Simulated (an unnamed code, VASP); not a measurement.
**BaTe: VASP beside the unnamed code**

File POSCAR:

```
BaTe
1.0
    5.9721823866      0.0000000000      0.0000000000
   -2.9860911933      5.1720616628      0.0000000000
    0.0000000000      0.0000000000      6.8944287859
Ba Te
2 2
Direct
    0.3333333333      0.6666666667     -0.0625000000
    0.6666666667      0.3333333333      0.4375000000
    0.3333333333      0.6666666667      0.4375000000
    0.6666666667      0.3333333333      0.9375000000
```

The input INCAR.step1:

```
PREC = Accurate ; ENCUT = 520
ISMEAR = 0 ; SIGMA = 0.01
LREAL = F ; LASPH = T
NELM = 60 ; NBANDS = 24
GGA = PE ; ALGO = Normal
EDIFF = 1E-4 ; LWAVE = T
LCHARG = F
```

The input INCAR.step2:

```
PREC = Accurate ; ENCUT = 520
EDIFF = 1E-7 ; ISMEAR = 0
SIGMA = 0.01 ; LREAL = F
LASPH = T ; NELM = 60
ALGO = Normal ; ISIF = 2
LWAVE = F ; LCHARG = F
METAGGA = R2SCAN ; LMIXTAU = T
NBANDS = 24 ; ISTART = 1
```

The input KPOINTS:

```
Automatic mesh
0
Gamma
  6 6 4
```

Input for the unnamed code:

```yaml
crystal:
  lattice:
    - [5.9721823866, 0.0, 0.0]
    - [-2.9860911933, 5.1720616628, 0.0]
    - [0.0, 0.0, 6.8944287859]
  atoms:
    - { symbol: Ba, position: [0.3333333333, 0.6666666667, -0.0625] }
    - { symbol: Ba, position: [0.6666666667, 0.3333333333, 0.4375] }
    - { symbol: Te, position: [0.3333333333, 0.6666666667, 0.4375] }
    - { symbol: Te, position: [0.6666666667, 0.3333333333, 0.9375] }
kpoints:
  mp_grid: { grid: [6, 6, 4] }
  band_path:
    path:
      - [0.0, 0.0, 0.0]
      - [0.5, 0.0, 0.0]
      - [0.3333333333, 0.3333333333, 0.0]
      - [0.0, 0.0, 0.5]
      - [0.5, 0.0, 0.5]
      - [0.3333333333, 0.3333333333, 0.5]
    npoints: 1
hamiltonian:
  xc: r2scan
scf:
  occupations: { method: fixed }
  n_extra_bands: 5
output:
  forces: true
  stress: true
  eigenvalues: true
```

Change from the starting cell: uniaxial_z strain -1.6%.

Alike in both runs: task single point; functional r2SCAN; k mesh 6 × 6 × 4; no spin polarisation.

```csv
,VASP,unnamed code
version,VASP 6.6.1,unnamed code
potentials or method,"VASP PAW PBE potentials, release 64 (Ba_sv, Te)","plane waves, PAW"
plane-wave cutoff (eV),520,500
occupations,"gaussian, width 0.01 eV",fixed
valence electrons in the cell,32,52
```

|  | VASP | unnamed code | unnamed code less VASP |
| --- | --- | --- | --- |
| gap on the k mesh at the Fermi level (eV) | 2.19 | 2.26 | +0.075 |
| pressure (GPa) | 0.7 | 0.4 | -0.26 |
| traceless stress, the component that is largest in VASP (GPa) | 0.77 | 0.68 | -0.096 |

VASP's potentials were made for PBE, not for r2SCAN. VASP's potentials hold 32 valence electrons a cell and the unnamed code's 52, so a difference there can come from the potentials and not from the codes.

Neither program's run includes spin-orbit coupling.
